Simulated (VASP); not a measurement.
# Li2O (Fm-3m) in VASP: further runs

Aim: see how the results for Li2O move with the level of theory and the settings. Levels: PBE+D3(BJ), PBEsol+D3(BJ). Tasks: single point.

Everything below comes from runs of VASP 6.6.1. Logs are shortened: lines on timing, memory, paths and dates and some standing lists are left out, and cuts for length are marked.

### Step 1. The cell of the first run

It takes space group Fm-3m (No. 225, cubic). Conventional cell: a = 4.525 Å, b = 4.525 Å, c = 4.525 Å, α = 90.00°, β = 90.00°, γ = 90.00°. Within 2.6 Å of O (site symmetry m-3m) lie 8 Li at 1.96 Å. Li (site symmetry -43m) has 4 O at 1.96 Å and 6 Li at 2.26 Å within 2.6 Å.

### Step 2. Single point, PBE+D3(BJ)

INCAR reads:

```
SYSTEM = Li2O
PREC = Accurate ; ENCUT = 750
EDIFF = 1E-6 ; ISMEAR = -1
SIGMA = 0.05 ; LREAL = .False.
LASPH = .True. ; NELM = 120
ALGO = Normal ; ISIF = 2
LWAVE = .False. ; LCHARG = .True.
GGA = PE ; IVDW = 12
LELF = .True. ; LVHAR = .True.
NBANDS = 13 ; GGA_COMPAT = .False.
```

KPOINTS reads:

```
regular mesh
0
Gamma
  10 10 10
  0 0 0
```

POSCAR reads:

```
Li2O
1.0
    0.0000000000      2.2623127247      2.2623127247
    2.2623127247      0.0000000000      2.2623127247
    2.2623127247      2.2623127247      0.0000000000
O Li
1 2
Direct
    0.0000000000      0.0000000000      0.0000000000
    0.2500000000      0.2500000000      0.2500000000
    0.7500000000      0.7500000000      0.7500000000
```

Potentials or basis: VASP PAW PBE potentials, release 64 (O, Li_sv).

On the command line:

```
$ cat potpaw_PBE.64/O/POTCAR potpaw_PBE.64/Li_sv/POTCAR > POTCAR
$ mpirun -np 1 vasp_std > vasp.out
```

OUTCAR:

```text
SYSTEM = Li2O
   PREC = Accurate
   ENCUT = 750
   EDIFF = 1E-6
   ISMEAR = -1
   LREAL = .False.
   LASPH = .True.
   NELM = 120
   ISIF = 2
   GGA = PE
   IVDW = 12
 IVDW          = 12

 ion  position               nearest neighbor table
   1  0.000  0.000  0.000-   3 1.96   3 1.96   3 1.96   2 1.96   3 1.96   2 1.96   2 1.96   2 1.96

   2  0.250  0.250  0.250-   1 1.96   1 1.96   1 1.96   1 1.96   3 2.26   3 2.26   3 2.26   3 2.26
                             3 2.26   3 2.26
   3  0.750  0.750  0.750-   1 1.96   1 1.96   1 1.96   1 1.96   2 2.26   2 2.26   2 2.26   2 2.26
                             2 2.26   2 2.26

  LATTYP: Found a face centered cubic cell.
 ALAT       =     4.5246254494

  Lattice vectors:

 A1 = (   0.0000000000,   2.2623127247,   2.2623127247)
 A2 = (   2.2623127247,   0.0000000000,   2.2623127247)
 A3 = (   2.2623127247,   2.2623127247,   0.0000000000)

Analysis of symmetry for initial positions (statically):
=====================================================================
 Subroutine PRICEL returns:
 Original cell was already a primitive cell.

 Routine SETGRP: Setting up the symmetry group for a
 face centered cubic supercell.

 Subroutine GETGRP returns: Found 48 space group operations
 (whereof 48 operations were pure point group operations)
 out of a pool of 48 trial point group operations.

The static configuration has the point symmetry O_h .

Analysis of symmetry for dynamics (positions and initial velocities):
=====================================================================
 Subroutine PRICEL returns:
 Original cell was already a primitive cell.

 Routine SETGRP: Setting up the symmetry group for a
 face centered cubic supercell.

 Subroutine GETGRP returns: Found 48 space group operations
 (whereof 48 operations were pure point group operations)
 out of a pool of 48 trial point group operations.

The dynamic configuration has the point symmetry O_h .

 Subroutine INISYM returns: Found 48 space group operations
 (whereof 48 operations are pure point group operations),
 and found     1 'primitive' translations

----------------------------------------------------------------------------------------

                                     Primitive cell

  volume of cell :      23.1573

  direct lattice vectors                    reciprocal lattice vectors
     0.000000000  2.262312725  2.262312725    -0.221012769  0.221012769  0.221012769
     2.262312725  0.000000000  2.262312725     0.221012769 -0.221012769  0.221012769
     2.262312725  2.262312725  0.000000000     0.221012769  0.221012769 -0.221012769

  length of vectors
     3.199393338  3.199393338  3.199393338     0.382805345  0.382805345  0.382805345

  position of ions in fractional coordinates (direct lattice)
     0.000000000  0.000000000  0.000000000
     0.250000000  0.250000000  0.250000000
     0.750000000  0.750000000  0.750000000

  ion indices of the primitive-cell ions
   primitive index   ion index
                 1           1
                 2           2
                 3           3

----------------------------------------------------------------------------------------

 KPOINTS: regular mesh

Automatic generation of k-mesh.
 Grid dimensions read from file:
 generate k-points for:   10   10   10

 Generating k-lattice:

  Cartesian coordinates                     Fractional coordinates (reciprocal lattice)
    -0.022101277  0.022101277  0.022101277     0.100000000  0.000000000  0.000000000
     0.022101277 -0.022101277  0.022101277     0.000000000  0.100000000  0.000000000
     0.022101277  0.022101277 -0.022101277     0.000000000  0.000000000  0.100000000

  Length of vectors
     0.038280535  0.038280535  0.038280535

  Shift w.r.t. Gamma in fractional coordinates (k-lattice)
     0.000000000  0.000000000  0.000000000

 Subroutine IBZKPT returns following result:
 ===========================================

 Found     47 irreducible k-points:

 Following reciprocal coordinates:
            Coordinates               Weight
  0.000000  0.000000  0.000000      1.000000
  0.100000  0.000000  0.000000      8.000000
  0.200000  0.000000  0.000000      8.000000
  0.300000  0.000000  0.000000      8.000000
  0.400000  0.000000  0.000000      8.000000
  0.500000  0.000000  0.000000      4.000000
[... 16 lines left out ...]
  0.300000  0.300000  0.000000      6.000000
  0.400000  0.300000  0.000000     24.000000
 [... further k-points ...]
   k-points           NKPTS =     47   k-points in BZ     NKDIM =     47   number of bands    NBANDS=     13
   number of dos      NEDOS =    301   number of ions     NIONS =      3
   total plane-waves  NPLWV =  27000
   dimension x,y,z NGX =    30 NGY =   30 NGZ =   30
   dimension x,y,z NGXF=    60 NGYF=   60 NGZF=   60
   ions per type =               1   2
   NGX,Y,Z   is equivalent  to a cutoff of  15.59, 15.59, 15.59 a.u.
   NGXF,Y,Z  is equivalent  to a cutoff of  31.18, 31.18, 31.18 a.u.
 SYSTEM =  Li2O
   PREC   = accura    normal or accurate (medium, high low for compatibility)
   ISTART =      0    job   : 0-new  1-cont  2-samecut
   ICHARG =      2    charge: 1-file 2-atom 10-const
   ISPIN  =      1    spin polarized calculation?
   LNONCOLLINEAR =      F non collinear calculations
   LSORBIT =      F    spin-orbit coupling
   LASPH  =      T    aspherical Exc in radial PAW
   ENCUT  =  750.0 eV  55.12 Ry    7.42 a.u.   7.14  7.14  7.14*2*pi/ulx,y,z
   NELM   =    120;   NELMIN=  2; NELMDL= -5     # of ELM steps
   EDIFF  = 0.1E-05   stopping-criterion for ELM
   LREAL  =      F    real-space projection
   EDIFFG = 0.1E-04   stopping-criterion for IOM
   NSW    =      0    number of steps for IOM
   IBRION =     -1    ionic relax: 0-MD 1-quasi-New 2-CG
   NFREE  =      0    steps in history (QN), initial steepest desc. (CG)
   ISIF   =      2    stress and relaxation
   ISYM   =      2    0-nonsym 1-usesym 2-fastsym
   POTIM  = 0.5000    time-step for ionic-motion
   TEBEG  =    0.0;   TEEND  =   0.0 temperature during run
   PSTRESS=    0.0 pullay stress
   NELECT =      12.0000    total number of electrons
   NUPDOWN=      -1.0000    fix difference up-down
   EMIN   =  10.00;   EMAX   =-10.00  energy-range for DOS
   EFERMI =   0.00;   METHOD = LEGACY
   ISMEAR =    -1;   SIGMA  =   0.05  broadening in eV -4-tet -1-fermi 0-gaus
   EFERMI_NEDOS =   21; number of points for ismear=-14 and -15
   IALGO  =     38    algorithm
   IMIX   =      4    mixing-type and parameters
     AMIX     =   0.40;   BMIX     =  1.00
     AMIX_MAG =   1.60;   BMIX_MAG =  1.00
  volume/ion in A,a.u.               =       7.72        52.09
  Fermi-wavevector in a.u.,A,eV,Ry     =   1.314940  2.484876 23.525388  1.729067
  Thomas-Fermi vector in A             =   2.445158
   LORBIT       =      0    0 simple, 1 ext, 2 COOP (PROOUT), +10 PAW based schemes
   GGA     = PE    functional components
   LHFCALC =     F    Hartree Fock is set to
   AEXX    =    0.0000 exact exchange contribution
   IVDW    =    12    specifies the selected vdW correction
   LEPSILON=     F    determine dielectric tensor
   LRPA    =     F    only Hartree local field effects (RPA)
 non-spin polarized calculation
  energy-cutoff  :      750.00
  volume of cell :       23.16
 maximum number of plane-waves:      1106
 NGX is ok and might be reduce to    30
   NGX = 15   NGY = 15   NGZ = 15

 number of electron      12.0000003 magnetization

 Free energy of the ion-electron system (eV)
  ---------------------------------------------------
  ext. energy  EPLUGINS =         0.00000000
  ---------------------------------------------------
  free energy    TOTEN  =       -14.32644812 eV

  energy without entropy =      -14.32644812  energy(sigma->0) =      -14.32644812

 E-fermi :   2.8907     XC(G=0): -10.0172

 val. band max:        1.6740539007   @ k =   0.0000   0.0000   0.0000
 cond. band min:       6.7723359315   @ k =   0.5000   0.5000   0.0000
 fundamental gap:      5.0982820308
 Fermi energy:         2.8907232003

 k-point     1 :       0.0000    0.0000    0.0000
  band No.  band energies     occupation
      1     -41.1983      2.00000
      2     -40.7971      2.00000
      3     -13.8771      2.00000
      4       1.6741      2.00000
      5       1.6741      2.00000
      6       1.6741      2.00000
      7       7.4143      0.00000
      8      13.9740      0.00000
      9      13.9740      0.00000
     10      13.9740      0.00000
     11      21.3413      0.00000
     12      21.3413      0.00000
     13      21.3413      0.00000

 k-point     2 :       0.1000    0.0000    0.0000
  band No.  band energies     occupation
      1     -41.1868      2.00000
      2     -40.8054      2.00000
      3     -13.8573      2.00000
      4       1.3189      2.00000
      5       1.6230      2.00000
      6       1.6230      2.00000
      7       7.6833      0.00000
      8      14.0192      0.00000
      9      14.1300      0.00000
     10      14.1300      0.00000
     11      20.2400      0.00000
     12      20.2400      0.00000
     13      21.7150      0.00000

 k-point     3 :       0.2000    0.0000    0.0000
  band No.  band energies     occupation
      1     -41.1539      2.00000
      2     -40.8298      2.00000
      3     -13.8029      2.00000
      4       0.4964      2.00000
      5       1.4951      2.00000
      6       1.4951      2.00000
      7       8.3717      0.00000
      8      14.0083      0.00000
      9      14.4157      0.00000
     10      14.4157      0.00000
     11      19.1935      0.00000
     12      19.1935      0.00000
     13      22.7033      0.00000
[... 305 lines left out ...]
 k-point    23 :       0.3000    0.3000    0.0000
  band No.  band energies     occupation
      1     -41.0944      2.00000
      2     -40.8703      2.00000
      3     -13.6969      2.00000
      4       0.3658      2.00000
      5       0.6524      2.00000
      6       0.6524      2.00000
      7       7.8472      0.00000
      8      15.0060      0.00000
      9      15.0060      0.00000
     10      16.1690      0.00000
     11      16.3885      0.00000
     12      24.2173      0.00000
     13      25.9111      0.00000

 k-point    24 :       0.4000    0.3000    0.0000
  band No.  band energies     occupation
      1     -41.0655      2.00000
      2     -40.8921      2.00000
      3     -13.6530      2.00000
      4      -0.0548      2.00000
      5       0.5043      2.00000
      6       0.5749      2.00000
      7       7.7684      0.00000
      8      14.8719      0.00000
      9      15.2336      0.00000
     10      16.5030      0.00000
     11      17.2361      0.00000
     12      23.8237      0.00000
     13      24.6676      0.00000

 [... further k-points ...]

------------------------ aborting loop because EDIFF is reached ----------------------------------------

 Edisp (eV)   -0.84503

 E8    (eV) :    -0.3290

  FORCE on cell =-STRESS in cart. coord.  units (eV):
  Direction    XX          YY          ZZ          XY          YZ          ZX
  --------------------------------------------------------------------------------------
  -------------------------------------------------------------------------------------
  Total      -0.03496    -0.03496    -0.03496     0.00000     0.00000     0.00000
  in kB      -2.41895    -2.41895    -2.41895     0.00000     0.00000     0.00000
  external pressure =       -2.42 kB  Pullay stress =        0.00 kB

 VOLUME and BASIS-vectors are now :
 -----------------------------------------------------------------------------
  energy-cutoff  :      750.00
  volume of cell :       23.16
      direct lattice vectors                 reciprocal lattice vectors
     0.000000000  2.262312725  2.262312725    -0.221012769  0.221012769  0.221012769
     2.262312725  0.000000000  2.262312725     0.221012769 -0.221012769  0.221012769
     2.262312725  2.262312725  0.000000000     0.221012769  0.221012769 -0.221012769

 POSITION                                       TOTAL-FORCE (eV/Angst)
 -----------------------------------------------------------------------------------
      0.00000      0.00000      0.00000         0.000000     -0.000000     -0.000000
      1.13116      1.13116      1.13116        -0.000000     -0.000000     -0.000000
      3.39347      3.39347      3.39347         0.000000      0.000000      0.000000
 -----------------------------------------------------------------------------------
    total drift:                                0.000000     -0.000000      0.000000

  FREE ENERGIE OF THE ION-ELECTRON SYSTEM (eV)
  ---------------------------------------------------
  free  energy   TOTEN  =       -15.1714760695 eV

  energy  without entropy=      -15.1714760695  energy(sigma->0) =      -15.17147607
```

It took 28 s on 1 thread of Intel Xeon 8259CL, shared host; peak memory 0.18 GiB.

What came out:

| Item | Value |
| --- | --- |
| Free energy | -15.1715 eV |
| Pressure | -0.2 GPa |
| Band gap on the k mesh | 5.10 eV, indirect (least direct gap 5.74 eV) |
| Dispersion energy per atom | -0.282 eV |

Levels at points of the mesh, in eV from the valence-band top:
| k point | band 3 | band 4 | band 5 | band 6 | band 7 | band 8 | band 9 | band 10 |
| --- | --- | --- | --- | --- | --- | --- | --- | --- |
| (0.00, 0.00, 0.00) | -15.55 | 0.00 | 0.00 | 0.00 | 5.74 | 12.30 | 12.30 | 12.30 |
| (0.50, 0.00, 0.00) | -15.32 | -2.92 | -0.48 | -0.48 | 9.63 | 10.45 | 12.41 | 12.41 |
| (0.50, 0.50, 0.00) | -15.28 | -1.65 | -1.49 | -1.49 | 5.10 | 14.14 | 14.14 | 15.55 |

A k mesh can miss the band edges.

### Step 3. Single point, PBEsol+D3(BJ)

This run uses another cell than the first one, of 7.57 Å³/atom, 0.981 times its volume.

INCAR reads:

```
  ALGO = Normal
  EDIFF = 1E-6
  ENCUT = 750
  GGA = PS
  GGA_COMPAT = F
  ISIF = 2
  ISMEAR = -1
  IVDW = 12
  LASPH = T
  LCHARG = F
  LREAL = F
  LWAVE = F
  NBANDS = 13
  NELM = 120
  PREC = Accurate
  SIGMA = 0.05
```

KPOINTS reads:

```
k-points
0
Gamma
  10 10 10
```

POSCAR reads:

```
Li2O
1.0
    0.0000000000      2.2478699186      2.2478699186
    2.2478699186      0.0000000000      2.2478699186
    2.2478699186      2.2478699186      0.0000000000
O Li
1 2
Direct
    0.0000000000      0.0000000000      0.0000000000
    0.2500000000      0.2500000000      0.2500000000
    0.7500000000      0.7500000000      0.7500000000
```

Potentials or basis: VASP PAW PBE potentials, release 64 (O, Li_sv).

On the command line:

```
$ cat potpaw_PBE.64/O/POTCAR potpaw_PBE.64/Li_sv/POTCAR > POTCAR
$ mpirun -np 1 vasp_std > vasp.out
```

Wall time 19 s (1 thread of Intel Xeon 8259CL, shared host); peak memory 0.17 GiB.

It converged, with:

```yaml
Free_energy: -15.4510 eV
Pressure: 0.2 GPa
Band_gap_on_the_k_mesh: 4.97 eV, indirect (least direct gap 5.77 eV)
Dispersion_energy_per_atom: -0.240 eV
```

Levels at points of the mesh, in eV from the valence-band top:
| k point | band 3 | band 4 | band 5 | band 6 | band 7 | band 8 | band 9 | band 10 |
| --- | --- | --- | --- | --- | --- | --- | --- | --- |
| (0.00, 0.00, 0.00) | -15.49 | 0.00 | 0.00 | 0.00 | 5.77 | 12.25 | 12.25 | 12.25 |
| (0.50, 0.00, 0.00) | -15.25 | -3.01 | -0.50 | -0.50 | 9.62 | 10.55 | 12.36 | 12.36 |
| (0.50, 0.50, 0.00) | -15.21 | -1.68 | -1.55 | -1.55 | 4.97 | 14.18 | 14.18 | 15.72 |

Caveat: the PAW data sets were made with another functional, which shifts forces and pressure a little. A k mesh can miss the band edges.
